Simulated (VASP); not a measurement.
Cd:

```xyz
1
Lattice="2.8567 0.0000 0.0000 0.0000 2.8567 0.0000 0.0000 0.0000 2.8567" Properties=species:S:1:pos:R:3 pbc="T T T"
Cd    0.0000    0.0000    0.0000
```

This isn't the form of Cd at room conditions, which is hcp.

```yaml
Program: VASP 6.6.1
Task: relaxation of cell and atoms
Functional: BLYP
Potentials_or_basis: VASP PAW PBE potentials, release 64 (Cd)
Cutoff: 500 eV
k_mesh: 11 × 11 × 11
Occupations: fermi-dirac, width 0.1 eV
Spin: no spin polarisation
```

At the start: pressure 11.2 GPa; volume 23.31 Å³/atom.

How do energy, volume and symmetry change on relaxing?

Over 4 steps the energy falls by 181.3 meV/atom and the volume is 30.29 Å³/atom (+29.9 %); space group Pm-3m (No. 221, to 0.1 Å) before and after.

The path:
```tsv
step	energy change (eV)	largest force (eV/Å)	pressure (GPa)	volume (Å³)
1	0.0000	0.0000	11.17	23.31
2	-0.1789	0.0000	0.76	29.24
3	-0.1808	0.0000	-0.31	30.75
4	-0.1813	0.0000	-0.02	30.29
```

Final structure:
```
CELL_PARAMETERS angstrom
3.11726 0.00000 0.00000
0.00000 3.11726 0.00000
0.00000 0.00000 3.11726
ATOMIC_POSITIONS crystal
Cd 0.00000 0.00000 0.00000
```

Caveat: the volume moved by over 15 % at a fixed basis, so the end points are rough; the PAW data sets were made with another functional, which shifts forces and pressure a little.

Timing: the BLYP cell relaxation behind this took 46 s (wall time) on one MPI rank of Intel Xeon (Emerald Rapids). Launch command: `mpirun -np 1 vasp_std > vasp.out`. The host was shared with other jobs.
